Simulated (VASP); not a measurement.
# In3GaCu (P4mm) in VASP: further runs, part 2 of 2

VASP 6.6.1. Earlier steps stand in the parts before.

### Step 3. Single point, PBE

Contents of INCAR:

```
SYSTEM = In3GaCu
  PREC = Accurate
  ENCUT = 600
  EDIFF = 1E-6
  ISMEAR = 0
  SIGMA = 0.1
  LREAL = .False.
  LASPH = .True.
  NELM = 120
  ALGO = Normal
  ISIF = 2
  LWAVE = .False.
  LCHARG = .False.
  GGA = PE
  NBANDS = 40
  GGA_COMPAT = .False.
```

Contents of KPOINTS:

```
regular mesh
0
Gamma
  8 8 8
  0 0 0
```

Contents of POSCAR:

```
In3GaCu
1.0
    5.0620210695      0.0000000000      0.0000000000
    0.0000000000      5.0620210695      0.0000000000
    0.0000000000      0.0000000000      5.1175505890
In Ga Cu
3 1 1
Direct
    0.5000000000      0.5000000000      0.9556640727
    0.0000000000      0.5000000000      0.5049610913
    0.5000000000      0.0000000000      0.5049610913
    0.0000000000      0.0000000000      0.0461869641
    0.5000000000      0.5000000000      0.4482267807
```

Potentials or basis: VASP PAW PBE potentials, release 64 (In_d, Ga_d, Cu).

The run is started by

```bash
$ cat potpaw_PBE.64/In_d/POTCAR potpaw_PBE.64/Ga_d/POTCAR potpaw_PBE.64/Cu/POTCAR > POTCAR
$ mpirun -np 1 vasp_std > vasp.out
```

OUTCAR:

```text
SYSTEM = In3GaCu
   PREC = Accurate
   ENCUT = 600
   EDIFF = 1E-6
   ISMEAR = 0
   LREAL = .False.
   LASPH = .True.
   NELM = 120
   ISIF = 2
   GGA = PE

 ion  position               nearest neighbor table
   1  0.500  0.500  0.956-   5 2.52   5 2.60   2 3.42   3 3.42   3 3.42   2 3.42   3 3.78   2 3.78
                             2 3.78   3 3.78
   2  0.000  0.500  0.505-   5 2.55   5 2.55   1 3.42   1 3.42   4 3.45   4 3.45   3 3.58   3 3.58
                             3 3.58   3 3.58   1 3.78   1 3.78
   3  0.500  0.000  0.505-   5 2.55   5 2.55   1 3.42   1 3.42   4 3.45   4 3.45   2 3.58   2 3.58
                             2 3.58   2 3.58   1 3.78   1 3.78
   4  0.000  0.000  0.046-   2 3.45   3 3.45   2 3.45   3 3.45
   5  0.500  0.500  0.448-   1 2.52   2 2.55   3 2.55   3 2.55   2 2.55   1 2.60

  LATTYP: Found a simple tetragonal cell.
 ALAT       =     5.0620210695
 C/A-ratio  =     1.0109698318

  Lattice vectors:

 A1 = (   5.0620210695,   0.0000000000,   0.0000000000)
 A2 = (   0.0000000000,   5.0620210695,   0.0000000000)
 A3 = (   0.0000000000,   0.0000000000,   5.1175505890)

Analysis of symmetry for initial positions (statically):
=====================================================================
 Subroutine PRICEL returns:
 Original cell was already a primitive cell.

 Routine SETGRP: Setting up the symmetry group for a
 simple tetragonal supercell.

 Subroutine GETGRP returns: Found  8 space group operations
 (whereof  8 operations were pure point group operations)
 out of a pool of 16 trial point group operations.

The static configuration has the point symmetry C_4v.

Analysis of symmetry for dynamics (positions and initial velocities):
=====================================================================
 Subroutine PRICEL returns:
 Original cell was already a primitive cell.

 Routine SETGRP: Setting up the symmetry group for a
 simple tetragonal supercell.

 Subroutine GETGRP returns: Found  8 space group operations
 (whereof  8 operations were pure point group operations)
 out of a pool of 16 trial point group operations.

[... 128 lines left out ...]
  Fermi-wavevector in a.u.,A,eV,Ry     =   1.282188  2.422984 22.368056  1.644006
  Thomas-Fermi vector in A             =   2.414514
   LORBIT       =      0    0 simple, 1 ext, 2 COOP (PROOUT), +10 PAW based schemes
   GGA     = PE    functional components
   LHFCALC =     F    Hartree Fock is set to
   AEXX    =    0.0000 exact exchange contribution
   IVDW    =     0    specifies the selected vdW correction
   LEPSILON=     F    determine dielectric tensor
   LRPA    =     F    only Hartree local field effects (RPA)
 non-spin polarized calculation
 Gauss-broadening in eV      SIGMA  =   0.10
  energy-cutoff  :      600.00
  volume of cell :      131.13
 maximum number of plane-waves:      4409
   NGX = 21   NGY = 21   NGZ = 21

 number of electron      63.0000018 magnetization

 Free energy of the ion-electron system (eV)
  ---------------------------------------------------
  ext. energy  EPLUGINS =         0.00000000
  ---------------------------------------------------
  free energy    TOTEN  =       -13.32629880 eV

  energy without entropy =      -13.31579718  energy(sigma->0) =      -13.32104799

 E-fermi :   5.4918     XC(G=0):  -9.6951

 val. band max:        5.4823083102   @ k =   0.5000   0.0000   0.3750
 cond. band min:       5.5045486659   @ k =   0.3750   0.3750   0.1250
 fundamental gap:      0.0222403557
 Fermi energy:         5.4918327918

 k-point     1 :       0.0000    0.0000    0.0000
  band No.  band energies     occupation
      1      -9.5817      2.00000
      2      -9.5789      2.00000
      3      -9.5753      2.00000
      4      -9.5753      2.00000
      5      -9.5663      2.00000
      6      -9.3558      2.00000
[... 1021 lines left out ...]
     39      10.2589      0.00000
     40      10.5244      0.00000

 [... further k-points ...]

------------------------ aborting loop because EDIFF is reached ----------------------------------------

  FORCE on cell =-STRESS in cart. coord.  units (eV):
  Direction    XX          YY          ZZ          XY          YZ          ZX
  --------------------------------------------------------------------------------------
  -------------------------------------------------------------------------------------
  Total        0.0519482      0.0519482      0.0520265      0.0000000      0.0000000      0.0000000
  in kB        0.6347041      0.6347041      0.6356603      0.0000000      0.0000000      0.0000000
  external PRESSURE =       0.6350228 kB  Pullay stress =       0.0000000 kB

 VOLUME and BASIS-vectors are now :
 -----------------------------------------------------------------------------
  energy-cutoff  :      600.00
  volume of cell :      131.13
      direct lattice vectors                 reciprocal lattice vectors
     5.062021070  0.000000000  0.000000000     0.197549553  0.000000000  0.000000000
     0.000000000  5.062021070  0.000000000     0.000000000  0.197549553  0.000000000
     0.000000000  0.000000000  5.117550589     0.000000000  0.000000000  0.195405982

 POSITION                                       TOTAL-FORCE (eV/Angst)
 -----------------------------------------------------------------------------------
      2.53101      2.53101      4.89066        -0.000000      0.000000     -0.000856
      0.00000      2.53101      2.58416         0.000000      0.000000      0.003546
      2.53101      0.00000      2.58416         0.000000     -0.000000      0.003546
      0.00000      0.00000      0.23636        -0.000000      0.000000     -0.001529
      2.53101      2.53101      2.29382        -0.000000     -0.000000     -0.004707
 -----------------------------------------------------------------------------------
    total drift:                               -0.000000      0.000000      0.001423

  FREE ENERGIE OF THE ION-ELECTRON SYSTEM (eV)
  ---------------------------------------------------
  free  energy   TOTEN  =       -13.3262987999 eV

  energy  without entropy=      -13.3157971754  energy(sigma->0) =      -13.32104799
```

Run time: 13 min. Hardware: 1 thread of Intel Xeon 8259CL, shared host; peak memory 0.57 GiB.

Results:

- Free energy: -13.3263 eV
- Pressure: 0.1 GPa
- Largest force: 0.005 eV/Å
- Band gap on the k mesh: zero (an odd number of electrons rules out a gap without spin polarisation)

Forces on the atoms (eV/Å):
```
In   0.000  0.000 -0.001
In   0.000  0.000  0.004
In   0.000  0.000  0.004
Ga   0.000  0.000 -0.002
Cu   0.000  0.000 -0.005
```

Caveat: spin-orbit coupling is left out, which moves the levels of the heavy elements.

The gap in the log of VASP goes by the Fermi energy; the results here count the filled bands.